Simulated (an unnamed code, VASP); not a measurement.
**Two plane-wave programs on Os**

```
Os
1.0
     0.00000    1.91582    1.88665
     1.91582    0.00000    1.88665
     1.91582    1.91582    0.00000
Os
1
Direct
  0.00000 0.00000 0.00000
```

Change from the starting cell: strain -0.015 along x and y, -0.030 along z.

Alike in both runs: task single point; functional r2SCAN; k mesh 20 × 20 × 20; occupations gaussian, width 0.15 eV; no spin polarisation.

|  | VASP | unnamed code |
| --- | --- | --- |
| version | VASP 6.6.1 | unnamed code |
| potentials or method | VASP PAW PBE potentials, release 64 (Os_sv_GW) | scalar-relativistic, plane waves, PAW |
| plane-wave cutoff (eV) | 620 | 500 |
| valence electrons in the cell | 16 | 16 |

|  | VASP | unnamed code | unnamed code less VASP |
| --- | --- | --- | --- |
| gap on the k mesh at the Fermi level (eV) | none | none | - |
| pressure (GPa) | 6.2 | 7.0 | +0.72 |
| traceless stress, the component that is largest in VASP (GPa) | 3.49 | 3.49 | +0.006 |

VASP's potentials were made for PBE, not for r2SCAN. A gap of «none» marks a metal or a gap that the smearing closes.

Spin-orbit coupling is off throughout.

Time and hardware:

- unnamed code: 14 s of wall time on 1 thread of an Arm Neoverse V1, started by `dft run input.yaml --threads 1 --pin off --max-ram 2560MiB --backend cpu --events-out ev --progress --plain --runs-dir out`.

Each time is that of a single run on a shared host, so it is rough. A time includes anything else that the run computed. The unnamed code was a development build.
